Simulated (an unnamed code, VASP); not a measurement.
## In3GaN4: VASP beside the unnamed code

File INCAR:

```
SYSTEM = In3GaN4
PREC     = Accurate       ! precision mode
ENCUT    = 600            ! plane-wave cutoff, eV
EDIFF    = 1E-6           ! SCF threshold, eV
ISMEAR   = 0              ! smearing method
SIGMA    = 0.15           ! smearing width, eV
LREAL    = .FALSE.        ! projectors in reciprocal space
LASPH    = .TRUE.         ! aspherical terms in the spheres
NELM     = 120            ! most SCF steps
ALGO     = Normal         ! electronic algorithm
ISIF     = 2              ! what is computed and relaxed
LWAVE    = .FALSE.        ! write WAVECAR
LCHARG   = .TRUE.         ! write CHGCAR
GGA      = PS             ! functional
LELF     = .TRUE.         ! ELF
LVHAR    = .TRUE.       
NBANDS   = 46             ! bands
GGA_COMPAT= .FALSE.
```

File KPOINTS:

```
Automatic mesh
0
G
  15 15 4
  0 0 0
```

The input POSCAR:

```
In3GaN4
1.0
    3.4471776018      0.0000000000      0.0000000000
   -1.7235888009      2.9853433745      0.0000000000
    0.0000000000      0.0000000000     11.2359364519
In Ga N
3 1 4
Direct
    0.0000000000      0.0000000000      0.7493479481
    0.3333333333      0.6666666667      0.0086619468
    0.3333333333      0.6666666667      0.4898340215
    0.0000000000      0.0000000000      0.2468741492
    0.0000000000      0.0000000000      0.0751037456
    0.0000000000      0.0000000000      0.5578120629
    0.3333333333      0.6666666667      0.2960726378
    0.3333333333      0.6666666667      0.8170914881
```

Input for the unnamed code:

```yaml
crystal:
  lattice:
    - [3.4471776018, 0.0, 0.0]
    - [-1.7235888009, 2.9853433745, 0.0]
    - [0.0, 0.0, 11.2359364519]
  atoms:
    - { symbol: In, position: [0.0, 0.0, 0.7493479481] }
    - { symbol: In, position: [0.3333333333, 0.6666666667, 0.0086619468] }
    - { symbol: In, position: [0.3333333333, 0.6666666667, 0.4898340215] }
    - { symbol: Ga, position: [0.0, 0.0, 0.2468741492] }
    - { symbol: "N", position: [0.0, 0.0, 0.0751037456] }
    - { symbol: "N", position: [0.0, 0.0, 0.5578120629] }
    - { symbol: "N", position: [0.3333333333, 0.6666666667, 0.2960726378] }
    - { symbol: "N", position: [0.3333333333, 0.6666666667, 0.8170914881] }
basis:
  ecutwfc: 520.0
kpoints:
  mp_grid: { grid: [15, 15, 4] }
hamiltonian:
  xc: pbesol
  pseudopotentials: { kind: paw, paw: { folder: soft_1 } }
scf:
  occupations: { method: gaussian, width: 0.15 }
output:
  forces: true
  stress: true
  eigenvalues: true
  write_density: true
  write_potential: true
  elf: true
  volumetric_format: npy
```

Alike in both runs: task single point; functional PBEsol; k mesh 15 × 15 × 4; occupations gaussian, width 0.15 eV; no spin polarisation.

|  | VASP | unnamed code |
| --- | --- | --- |
| version | VASP 6.6.1 | unnamed code |
| potentials or method | VASP PAW PBE potentials, release 64 (In_d, Ga_d, N) | scalar-relativistic, plane waves, PAW |
| plane-wave cutoff (eV) | 600 | 520 |
| valence electrons in the cell | 72 | 72 |

```csv
,VASP,unnamed code,unnamed code less VASP
gap on the k mesh at the Fermi level (eV),none,none,-
pressure (GPa),0.0,0.0,0.00
rms of the force components (eV/Å),0.009,0.001,-0.0072
```

VASP's potentials were made for PBE, not for PBEsol, and the unnamed code warns of the same on its side. Atom by atom the forces differ by 0.008 eV/Å (rms over components). A gap of «none» marks a metal or a gap that the smearing closes. With one functional, cell and mesh, what is left measures potentials, basis and numerics.

How long it took:

- unnamed code: 44 s of wall time on 4 threads of an Arm Neoverse N1, started by `dft run input.yaml --threads 4 --pin off --max-ram 8192MiB --backend cpu --events-out ev --progress --plain --runs-dir out`.

Each run was timed once on a host shared with other jobs, which can slow it. A run may also have computed things that aren't shown. The unnamed code was a development build. These times show the scale of the cost.
